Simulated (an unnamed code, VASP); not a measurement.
One calculation of TiO2, two programs

```
Ti O
1.0
    -1.89832    1.93455    4.84494
     1.89832   -1.86209    4.81646
     1.89832    1.86209   -4.81646
Ti O
2 4
Cartesian
  0.0000 0.0000 0.0000
  0.0000 1.9164 2.4296
  0.0000 0.0149 1.9913
  0.0000 1.9314 4.4209
  0.0000 1.9015 0.4382
  0.0000 0.0575 7.6701
```

Change from the starting cell: strain +0.0150 x Voigt [0, 0, 0, 1, 0, 0], atoms carried along.

Alike in both runs: task single point; functional r2SCAN; k mesh 8 × 8 × 8; occupations gaussian, width 0.05 eV; no spin polarisation; Hubbard terms Ti d U = 4.0 eV.

|  | VASP | unnamed code |
| --- | --- | --- |
| version | VASP 6.6.1 | unnamed code |
| potentials or method | VASP PAW PBE potentials, release 64 (Ti_sv, O) | scalar-relativistic, plane waves, PAW |
| plane-wave cutoff (eV) | 520 | 500 |
| valence electrons in the cell | 48 | 48 |

|  | VASP | unnamed code | unnamed code less VASP |
| --- | --- | --- | --- |
| gap on the k mesh at the Fermi level (eV) | 3.21 | 3.13 | -0.081 |
| least direct gap on the mesh (eV) | 3.52 | 3.43 | -0.089 |
| pressure (GPa) | 5.0 | 0.0 | -4.96 |
| traceless stress, the component that is largest in VASP (GPa) | -1.62 | -1.60 | +0.020 |
| rms of the force components (eV/Å) | 0.095 | 0.050 | -0.0448 |

VASP's potentials were made for PBE, not for r2SCAN. The programs project onto different local orbitals, so the same U acts differently, and such runs can settle in different states. Atom by atom the forces differ by 0.081 eV/Å (rms over components).

Time and hardware:

- unnamed code: 64 s of wall time on 1 thread of an Intel Xeon Platinum 8488C (Sapphire Rapids), started by `dft run input.yaml --threads 1 --pin off --max-ram 2560MiB --backend cpu --events-out ev --progress --plain --runs-dir out`.

Each time is that of a single run on a host shared with other jobs, which can slow it. A time includes anything else that the run computed. The unnamed code was a development build.
